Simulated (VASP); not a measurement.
# Al32HNO47 (a cell with a defect) (N_O-H) in VASP: further runs, part 2 of 2

VASP 6.6.1. The steps go on from the part before.

**3. Single point, PBE**

The input, INCAR:

```
  PREC = Accurate
  ENCUT = 520
  EDIFF = 1E-6
  ISMEAR = 0
  SIGMA = 0.01
  LREAL = Auto
  LASPH = T
  NELM = 100
  ALGO = Normal
  ISIF = 2
  LWAVE = F
  LCHARG = T
  GGA = PE
  LELF = T
  LVHAR = T
  NBANDS = 238
```

The input, KPOINTS:

```
Automatic mesh
0
Gamma
  1 1 1
```

The input, POSCAR:

```
Al32HNO47
1.0
    4.8078835200      2.7758328500      8.7484141900
   -4.8078835200      2.7758328500      8.7484141900
    0.0000000000     -5.5516656900      8.7484141900
Al O N H
32 47 1 1
Direct
    0.3248542499      0.3235534863      0.3249397838
    0.4225686221      0.4306900878      0.4266753779
    0.0733082352      0.0749159203      0.0754184641
    0.1775929323      0.1757288349      0.1763333652
    0.3254046783      0.3231526159      0.8239716617
    0.4263934994      0.4258893736      0.9266107835
    0.0758610420      0.0737432754      0.5745801607
    0.1753026106      0.1760906050      0.6781137936
    0.3239571424      0.8246374883      0.3250089092
    0.4270507779      0.9261837697      0.4264730105
    0.0754275436      0.5751265540      0.0738266054
    0.1762365681      0.6766091673      0.1775067437
    0.3239624985      0.8234138907      0.8252169506
    0.4248444188      0.9246132520      0.9301974399
    0.0731194492      0.5743957543      0.5760851423
    0.1767474029      0.6761370058      0.6769918208
    0.8310331291      0.3312494041      0.3224791221
    0.9283766550      0.4275560278      0.4286806504
    0.5746790893      0.0737253429      0.0726086823
    0.6749966563      0.1754322621      0.1748789708
    0.8243623543      0.3241231790      0.8253238341
    0.9263882770      0.4267107175      0.9273450988
    0.5667450998      0.0715950902      0.5831579510
    0.6805930357      0.1747127177      0.6710328943
    0.8240996335      0.8244333074      0.3249477207
    0.9266930923      0.9259511493      0.4278223762
    0.5745628091      0.5738349716      0.0750762861
    0.6761271929      0.6775019985      0.1760801764
    0.8245336242      0.8235017588      0.8252674398
    0.9266326225      0.9265222975      0.9261038078
    0.5746773148      0.5736626481      0.5744354570
    0.6764613141      0.6754537257      0.6773698799
    0.2229917433      0.0284887223      0.3754702759
    0.4721514306      0.1251747061      0.2779664203
    0.0314240914      0.3758303648      0.2215344127
    0.3759139778      0.2220542481      0.0279452293
    0.1260923557      0.2787698827      0.4727567718
    0.2787116924      0.4720873278      0.1256951204
    0.2212499914      0.0278558109      0.8770357183
    0.4704603175      0.1227412078      0.7817995131
    0.0277699771      0.3752864246      0.7235824915
    0.3724055873      0.2208454577      0.5302182518
    0.1253975330      0.2784583869      0.9727142218
    0.2769863596      0.4724953336      0.6267696439
    0.2217075907      0.5290557159      0.3764330509
    0.4709704316      0.6281384232      0.2770812338
    0.0278006610      0.8760028518      0.2233481789
    0.3748356095      0.7217280875      0.0299306738
    0.1254163329      0.7784635109      0.4729312798
    0.2777827940      0.9721825910      0.1268028133
    0.2231153380      0.5282248071      0.8753896920
    0.4722041934      0.6242546739      0.7790701220
    0.0295431542      0.8751070214      0.7223005404
    0.3760529694      0.7216281116      0.5284159541
    0.1252461849      0.7784904453      0.9728137049
    0.2786708574      0.9710847617      0.6260642946
    0.7199576665      0.0282856099      0.3768624642
    0.9724652723      0.1262800482      0.2795078970
    0.5277837579      0.3754527066      0.2200889207
    0.8740612425      0.2221000894      0.0303910159
    0.7802928385      0.4741332475      0.1243441484
    0.7230078081      0.0285319878      0.8739649695
    0.9725856123      0.1251606438      0.7796524798
    0.5300398666      0.3739542563      0.7193994624
    0.8789632649      0.2230868687      0.5289079905
    0.6257788853      0.2778925222      0.9711008249
    0.7786252663      0.4723892854      0.6266247345
    0.7251673887      0.5320132869      0.3738864028
    0.9732626581      0.6258787556      0.2791829103
    0.5287880024      0.8757386804      0.2219212928
    0.8759466878      0.7224709788      0.0286678210
    0.6252407863      0.7787311863      0.4730042427
    0.7786378538      0.9718082496      0.1254064549
    0.7219055827      0.5283773651      0.8763207796
    0.9723375522      0.6250709389      0.7793391522
    0.5271348259      0.8728560570      0.7250200244
    0.8750133786      0.7219357932      0.5294099299
    0.6252145998      0.7786136606      0.9725989094
    0.7796532052      0.9682209353      0.6275041640
    0.6285877045      0.2794199349      0.4636910463
    0.6861176226      0.2264717948      0.3760215097
```

Potentials or basis: VASP PAW PBE potentials, release 64 (Al, O, N, H).

Command:

```console
$ cat potpaw_PBE.64/Al/POTCAR potpaw_PBE.64/O/POTCAR potpaw_PBE.64/N/POTCAR potpaw_PBE.64/H/POTCAR > POTCAR
$ mpirun -np 1 vasp_gam > vasp.out
```

OUTCAR:

```text
PREC = Accurate
   ENCUT = 520
   EDIFF = 1E-6
   ISMEAR = 0
   LREAL = Auto
   LASPH = T
   NELM = 100
   ISIF = 2
   GGA = PE

 ion  position               nearest neighbor table
   1  0.325  0.324  0.325-  37 1.87  34 1.87  38 1.88  59 1.98  42 1.98  45 2.00   2 2.68  20 2.81
                            12 2.83   8 2.83  18 3.23  10 3.25   6 3.26
   2  0.423  0.431  0.427-  44 1.87  46 1.87  80 1.90  45 1.96  59 2.03  42 2.04   1 2.68  15 2.80
                            27 2.82  23 2.87   9 3.22   5 3.25  17 3.35
   3  0.073  0.075  0.075-  47 1.87  60 1.87  39 1.87  43 1.99  50 1.99  58 1.99   4 2.68  14 2.82
                            22 2.82  26 2.82   8 3.25  12 3.25  20 3.27
   4  0.178  0.176  0.176-  36 1.87  33 1.87  35 1.88  50 1.98  58 1.99  43 1.99   3 2.68  17 2.79
                             9 2.81   5 2.82  19 3.24   7 3.26  11 3.27
   5  0.325  0.323  0.824-  40 1.87  44 1.87  43 1.88  36 1.99  64 1.99  51 2.00   6 2.68   4 2.82
                            16 2.83  24 2.85   2 3.25  14 3.26  22 3.26
   6  0.426  0.426  0.927-  52 1.87  66 1.87  38 1.88  51 1.98  36 1.99  64 2.02   5 2.68  11 2.81
                            19 2.82  31 2.82  13 3.25  21 3.26   1 3.26
   7  0.076  0.074  0.575-  65 1.86  33 1.87  53 1.87  56 1.98  37 1.99  63 2.00   8 2.67  10 2.81
[... 432 lines left out ...]
      4     -12.1190      2.00000
      5     -12.1075      2.00000
      6     -12.0974      2.00000
[... 196 lines left out ...]
    203      15.0798      0.00000
    204      15.1449      0.00000
 [bands above 204 left out]

------------------------ aborting loop because EDIFF is reached ----------------------------------------

  FORCE on cell =-STRESS in cart. coord.  units (eV):
  Direction    XX          YY          ZZ          XY          YZ          ZX
  --------------------------------------------------------------------------------------
  -------------------------------------------------------------------------------------
  Total        4.0517572      4.6266875      4.2137220     -0.4186003      2.2783348      1.1815283
  in kB        9.2667226     10.5816384      9.6371502     -0.9573754      5.2107507      2.7022585
  external PRESSURE =       9.8285037 kB  Pullay stress =       0.0000000 kB

 VOLUME and BASIS-vectors are now :
 -----------------------------------------------------------------------------
  energy-cutoff  :      520.00
  volume of cell :      700.53
      direct lattice vectors                 reciprocal lattice vectors
     4.807883520  2.775832850  8.748414190     0.103995864  0.060042040  0.038102144
    -4.807883520  2.775832850  8.748414190    -0.103995864  0.060042040  0.038102144
     0.000000000 -5.551665690  8.748414190     0.000000000 -0.120084080  0.038102144

 POSITION                                       TOTAL-FORCE (eV/Angst)
 -----------------------------------------------------------------------------------
      0.00625     -0.00409      8.51525        -0.001194     -0.000825     -0.011091
     -0.03905     -0.00026     11.19739         0.003286     -0.002785      0.012654
     -0.00773     -0.00725      1.95652         0.001966      0.000692     -0.010501
      0.00896      0.00182      4.63364         0.001466      0.002488      0.011978
      0.01083     -2.77413     12.88229         0.001462      0.002389     -0.009637
      0.00242     -2.77844     15.56250         0.001489     -0.000343      0.006433
[... 73 lines left out ...]
      1.67876     -0.05378     12.00019        -0.023335     -0.027464      0.034390
      2.20992      0.44565     11.27330         0.028261      0.030779     -0.035262
 -----------------------------------------------------------------------------------
    total drift:                               -0.000230     -0.003962      0.044080

  FREE ENERGIE OF THE ION-ELECTRON SYSTEM (eV)
  ---------------------------------------------------
  free  energy   TOTEN  =      -600.9913064452 eV

  energy  without entropy=     -600.9913064452  energy(sigma->0) =     -600.99130645
```

It took 10 min on 1 thread of AMD EPYC 7R43 (Zen 3), shared host; peak memory 0.93 GiB.

Results:

| Item | Value |
| --- | --- |
| Free energy | -600.9913 eV |
| Pressure | 1.0 GPa |
| Largest force | 0.055 eV/Å |
| Band gap on the k mesh | 5.53 eV |

Forces on the atoms (eV/Å):
```
Al  -0.001 -0.001 -0.011
Al   0.003 -0.003  0.013
Al   0.002  0.001 -0.011
Al   0.001  0.002  0.012
Al   0.001  0.002 -0.010
Al   0.001  0.000  0.006
Al   0.002 -0.002 -0.009
Al   0.000 -0.002  0.006
Al  -0.001 -0.002 -0.010
Al   0.002  0.000  0.011
Al   0.000  0.000 -0.009
Al   0.000  0.001  0.011
Al   0.000  0.002 -0.010
Al   0.002  0.001  0.008
Al  -0.001  0.002 -0.009
Al   0.000  0.000  0.012
Al  -0.003 -0.012 -0.010
Al  -0.004  0.002  0.007
Al  -0.001  0.002 -0.010
Al   0.000  0.003  0.002
Al  -0.002  0.001 -0.013
Al   0.001  0.003  0.012
Al  -0.004  0.003  0.001
Al  -0.008  0.003  0.003
Al   0.001 -0.001 -0.013
Al   0.003 -0.003  0.011
Al  -0.001  0.001 -0.010
Al  -0.001 -0.001  0.012
Al   0.001  0.001 -0.010
Al   0.001  0.001  0.011
Al  -0.001  0.001 -0.010
Al  -0.002  0.000  0.009
O   -0.002 -0.001  0.001
O   -0.002 -0.001  0.001
O   -0.001  0.005  0.001
O    0.001 -0.003  0.000
O    0.000  0.003  0.001
O    0.003 -0.002  0.002
O   -0.006  0.000  0.002
O   -0.003 -0.003  0.000
O    0.002  0.001  0.001
O    0.003 -0.001 -0.001
O    0.000  0.001  0.000
O    0.001  0.000 -0.001
O   -0.002  0.000  0.000
O   -0.002 -0.001 -0.002
O    0.000  0.001  0.001
O    0.002 -0.004  0.000
O    0.001  0.002  0.001
O    0.003  0.001  0.001
O    0.000  0.000  0.000
O   -0.001 -0.003  0.001
O    0.001  0.003  0.001
O    0.002 -0.001  0.001
O    0.000  0.000  0.001
O    0.003 -0.001  0.001
O   -0.005  0.000  0.002
O   -0.005 -0.004  0.000
O    0.002  0.004  0.000
O    0.001 -0.003  0.000
O    0.003 -0.002  0.000
O   -0.003 -0.001  0.000
O   -0.002 -0.003  0.002
O    0.003  0.003  0.000
O    0.003 -0.003 -0.003
O    0.000  0.002  0.000
O    0.003  0.001  0.000
O   -0.003  0.004  0.000
O    0.000 -0.001  0.000
O    0.000  0.003  0.000
O    0.001 -0.002  0.001
O    0.001  0.001  0.001
O    0.002  0.000  0.001
O   -0.001 -0.002  0.001
O   -0.001 -0.004 -0.001
O    0.000  0.001 -0.001
O   -0.001 -0.001 -0.002
O    0.000  0.001 -0.001
O   -0.001  0.003 -0.003
N   -0.023 -0.027  0.034
H    0.028  0.031 -0.035
```

Stress tensor (GPa, compression positive):
```
 0.93 -0.10  0.27
-0.10  1.06  0.52
 0.27  0.52  0.96
```

Levels at points of the mesh, in eV from the valence-band top:
| k point | band 188 | band 189 | band 190 | band 191 | band 192 | band 193 | band 194 | band 195 | band 196 | band 197 |
| --- | --- | --- | --- | --- | --- | --- | --- | --- | --- | --- |
| (0.00, 0.00, 0.00) | -0.50 | -0.48 | -0.41 | -0.21 | 0.00 | 5.53 | 7.98 | 8.03 | 8.41 | 8.56 |

Caveat: the k points lie up to 0.79 Å⁻¹ apart.

**4. Single point, r2SCAN**

Changes to POSCAR since step 3:

```diff
@@ -2,5 +2,5 @@
 1.0
-    4.8078835200      2.7758328500      8.7484141900
-   -4.8078835200      2.7758328500      8.7484141900
-    0.0000000000     -5.5516656900      8.7484141900
+    4.8078835245      2.7758328471      8.7484141875
+   -4.8078835245      2.7758328471      8.7484141875
+    0.0000000000     -5.5516656942      8.7484141875
 Al O N H
```

The input, INCAR.step1:

```
SYSTEM = Al32HNO47
  ALGO = Normal
  EDIFF = 1E-4
  ENCUT = 520
  GGA = PE
  ISMEAR = -1
  LASPH = .TRUE.
  LCHARG = .FALSE.
  LREAL = Auto
  LWAVE = .TRUE.
  NBANDS = 238
  NELM = 80
  PREC = Accurate
  SIGMA = 0.01
```

The input, INCAR.step2:

```
SYSTEM = Al32HNO47
  ALGO = Normal
  EDIFF = 1E-6
  ENCUT = 520
  ISIF = 2
  ISMEAR = -1
  ISTART = 1
  LASPH = .TRUE.
  LCHARG = .TRUE.
  LELF = .TRUE.
  LMIXTAU = .TRUE.
  LREAL = Auto
  LVHAR = .TRUE.
  LWAVE = .FALSE.
  METAGGA = R2SCAN
  NBANDS = 238
  NELM = 80
  PREC = Accurate
  SIGMA = 0.01
```

The input, KPOINTS:

```
k-points
0
G
  1 1 1
  0 0 0
```

Command:

```console
$ cat potpaw_PBE.64/Al/POTCAR potpaw_PBE.64/O/POTCAR potpaw_PBE.64/N/POTCAR potpaw_PBE.64/H/POTCAR > POTCAR
$ cp INCAR.step1 INCAR
$ mpirun -np 1 vasp_gam > vasp.out
$ cp INCAR.step2 INCAR
$ mpirun -np 1 vasp_gam > vasp.out
```

It took 31 min on 1 thread of AMD EPYC 7R43 (Zen 3), shared host; peak memory 1.1 GiB.

The run converged. Its results:

```yaml
Free_energy: -772.0146 eV
Pressure: -6.7 GPa
Largest_force: 0.289 eV/Å
Band_gap_on_the_k_mesh: 6.41 eV
```

Forces on the atoms (eV/Å):
```
Al   0.002 -0.001  0.037
Al  -0.051  0.006 -0.060
Al   0.005  0.000  0.039
Al   0.004  0.001 -0.039
Al   0.002 -0.001  0.042
Al  -0.003 -0.005 -0.040
Al   0.000  0.001  0.041
Al  -0.003  0.004 -0.045
Al   0.000  0.000  0.038
Al   0.002  0.001 -0.040
Al   0.005  0.000  0.043
Al  -0.001 -0.002 -0.041
Al   0.004  0.005  0.042
Al   0.003  0.002 -0.041
Al  -0.001  0.001  0.043
Al   0.001  0.000 -0.039
Al   0.010  0.016  0.034
Al  -0.004 -0.002 -0.042
Al  -0.004  0.003  0.039
Al   0.000  0.003 -0.062
Al  -0.004  0.003  0.033
Al  -0.001  0.006 -0.033
Al   0.002  0.000  0.028
Al   0.010 -0.028 -0.001
Al  -0.004 -0.004  0.041
Al   0.015 -0.010 -0.041
Al  -0.008  0.005  0.032
Al   0.000  0.006 -0.034
Al  -0.005  0.005  0.034
Al   0.004 -0.002 -0.039
Al  -0.004  0.004  0.042
Al  -0.003 -0.001 -0.042
O    0.038 -0.002  0.001
O    0.019  0.031  0.009
O   -0.036 -0.040 -0.022
O   -0.015  0.029 -0.001
O    0.011 -0.030  0.002
O   -0.035 -0.001 -0.002
O    0.027  0.001  0.003
O    0.017  0.021 -0.030
O   -0.017 -0.033  0.000
O   -0.014  0.009 -0.017
O    0.018 -0.033 -0.003
O   -0.037  0.008 -0.005
O    0.039  0.001  0.010
O    0.013  0.023 -0.006
O   -0.018 -0.030  0.003
O   -0.020  0.028  0.006
O    0.017 -0.029  0.001
O   -0.029  0.005  0.003
O    0.035  0.001  0.005
O    0.018  0.026 -0.002
O   -0.016 -0.029  0.003
O   -0.018  0.030  0.001
O    0.022 -0.030 -0.003
O   -0.038 -0.001  0.000
O    0.053  0.013 -0.022
O    0.030  0.042  0.006
O   -0.017 -0.028 -0.004
O   -0.015  0.028 -0.004
O   -0.031  0.006  0.008
O    0.042 -0.011  0.002
O    0.018  0.032  0.005
O   -0.024 -0.028  0.006
O   -0.008  0.042 -0.003
O    0.020 -0.037  0.009
O   -0.028  0.007  0.007
O    0.050  0.001 -0.015
O    0.020  0.026  0.004
O   -0.016 -0.024 -0.002
O   -0.020  0.034 -0.002
O    0.019 -0.029 -0.003
O   -0.041  0.003  0.004
O    0.036 -0.003  0.001
O    0.015  0.027 -0.003
O   -0.032 -0.021  0.001
O   -0.013  0.027  0.001
O    0.018 -0.035  0.002
O   -0.025  0.002  0.015
N    0.143  0.076 -0.156
H   -0.148 -0.123  0.216
```

Stress tensor (GPa, compression positive):
```
-6.97 -0.12  0.32
-0.12 -6.85  0.55
 0.32  0.55 -6.40
```

Levels at points of the mesh, in eV from the valence-band top:
```csv
k point,band 190,band 191,band 192,band 193,band 194,band 195
"(0.00, 0.00, 0.00)",-0.45,-0.23,0.00,6.41,8.88,8.94
```

Caveat: the k points lie up to 0.79 Å⁻¹ apart; the PAW data sets were made with another functional, which shifts forces and pressure a little.
